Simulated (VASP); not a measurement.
**NbCrCl: relaxation of cell and atoms with PBE**

Crystal: NbCrCl.

```
CELL_PARAMETERS angstrom
3.24138 0.00000 0.00000
0.00000 3.24138 0.00000
0.00000 0.00000 10.93459
ATOMIC_POSITIONS crystal
Nb 0.50000 0.00000 0.19612
Nb 0.00000 0.50000 0.80388
Cr 0.50000 0.50000 0.00000
Cr 0.00000 0.00000 0.00000
Cl 0.00000 0.50000 0.32575
Cl 0.50000 0.00000 0.67425
```

The cell was generated, and may not be a known phase.

```
Program                : VASP 6.6.1
Task                   : relaxation of cell and atoms
Functional             : PBE
Potentials or basis    : VASP PAW PBE potentials, release 64 (Nb_sv, Cr_pv, Cl)
Cutoff                 : 600 eV
k mesh                 : 12 × 12 × 4
Occupations            : gaussian, width 0.1 eV
Spin                   : no spin polarisation
Dipole correction      : no
Further INCAR settings : ALGO = Normal; EDIFF = 1e-06; IBRION = 2; EDIFFG = -0.01; NSW = 100; ISIF = 3
```

```
Relaxed volume                        : 19.09 Å³/atom
Relaxed cell                          : a = 3.242 Å, b = 3.242 Å, c = 10.896 Å, α = 90.00°, β = 90.00°, γ = 90.00°
Space group after relaxing (to 0.1 Å) : P4/nmm (No. 129)
Energy gained by relaxing             : 0.2 meV/atom
Ionic steps                           : 8
Pressure after relaxing               : 0.0 GPa
Largest force after relaxing          : 0.005 eV/Å
Band gap on the k mesh                : zero (bands 32 and 33 overlap by 0.64 eV)
```

Forces in eV/Å, atoms in the order of the input:
```
Nb   0.000  0.000  0.003
Nb   0.000  0.000 -0.003
Cr   0.000  0.000  0.000
Cr   0.000  0.000  0.000
Cl   0.000  0.000 -0.005
Cl   0.000  0.000  0.005
```

Step by step:
| step | energy change (eV) | largest force (eV/Å) | pressure (GPa) | volume (Å³) |
| --- | --- | --- | --- | --- |
| 1 | 0.0000 | 0.0712 | -0.32 | 114.89 |
| 2 | -0.0006 | 0.0653 | 0.33 | 114.24 |
| 3 | -0.0007 | 0.0491 | 0.18 | 114.44 |
| 4 | -0.0007 | 0.0458 | 0.10 | 114.49 |
| 5 | -0.0007 | 0.0480 | 0.08 | 114.48 |
| 6 | -0.0007 | 0.0492 | 0.10 | 114.46 |
| 7 | -0.0011 | 0.0207 | 0.02 | 114.51 |
| 8 | -0.0012 | 0.0053 | -0.03 | 114.54 |

Final structure:
```xyz
6
Lattice="3.2422 0.0000 0.0000 0.0000 3.2422 0.0000 0.0000 0.0000 10.8963" Properties=species:S:1:pos:R:3 pbc="T T T"
Nb    1.6211    0.0000    2.1414
Nb    0.0000    1.6211    8.7549
Cr    1.6211    1.6211    0.0000
Cr    0.0000    0.0000    0.0000
Cl    0.0000    1.6211    3.5436
Cl    1.6211    0.0000    7.3527
```

Levels at points of the mesh, in eV from the Fermi level:
```
           k point  band 28  band 29  band 30  band 31  band 32  band 33  band 34  band 35  band 36  band 37
(0.00, 0.00, 0.00)    -1.97    -1.71    -1.71    -0.75     0.33     0.59     1.05     1.05     1.81     1.90
(0.50, 0.00, 0.00)    -1.65    -0.79    -0.79    -0.19    -0.19    -0.16    -0.16     1.19     1.19     1.61
(0.50, 0.50, 0.00)    -1.12    -0.50    -0.50     0.23     0.23     1.26     1.26     1.88     1.88     2.11
(0.00, 0.00, 0.50)    -1.81    -1.71    -1.71    -1.04     0.37     0.60     1.05     1.05     1.81     1.90
(0.50, 0.00, 0.50)    -1.63    -0.79    -0.79    -0.20    -0.20    -0.17    -0.17     1.20     1.20     1.62
(0.50, 0.50, 0.50)    -1.12    -0.43    -0.43     0.21     0.21     1.26     1.26     1.72     1.72     2.11
```

It took 59 min on 1 thread of Intel Xeon 8259CL, on a shared host, peak memory 0.56 GiB.

Caveat: this functional lacks dispersion, which binds layers or chains, so the pressure and a relaxed spacing across them are unreliable; the run has no spin polarisation. Spin polarisation is off, so any magnetic state and its effect on volume and gap are missing.
